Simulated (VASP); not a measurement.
ZrO2: single point with PBE+D3(BJ)

The system is ZrO2, a slab with vacuum.

```
CELL_PARAMETERS angstrom
3.39700 0.00000 0.00000
-1.69850 2.94189 0.00000
0.00000 0.00000 32.00000
ATOMIC_POSITIONS crystal
Zr 0.00000 0.00000 0.50000
O 0.33333 0.66667 0.53102
O 0.66667 0.33333 0.46898
```

- Program: VASP 6.6.1
- Task: single point
- Functional: PBE
- Dispersion: D3(BJ)
- Potentials or basis: VASP PAW PBE potentials, release 64 (Zr_sv, O)
- Cutoff: 520 eV
- k mesh: 9 × 9 × 1
- Occupations: gaussian, width 0.02 eV
- Spin: no spin polarisation
- Dipole correction: yes
- Further INCAR settings: ALGO = Normal; EDIFF = 1e-06; NBANDS = 19; NELMDL = -8

The largest force is 1.142 eV/Å. The band gap on the k mesh is 3.97 eV (least direct gap 4.23 eV) and the dispersion energy per atom is -0.111 eV.

Forces in eV/Å, atoms in the order of the input:
```
Zr   0.000  0.000  0.000
O    0.000  0.000 -1.142
O    0.000  0.000  1.142
```

Levels at points of the mesh, in eV from the valence-band top:
```tsv
k point	band 9	band 10	band 11	band 12	band 13	band 14	band 15	band 16
(0.00, 0.00, 0.00)	-2.69	-0.48	-0.26	-0.26	4.00	4.00	5.11	6.63
```

Run time: 3.1 min on 1 thread of Intel(R) Xeon(R) Processor (Emerald Rapids), with other jobs on the host, peak memory 0.48 GiB.
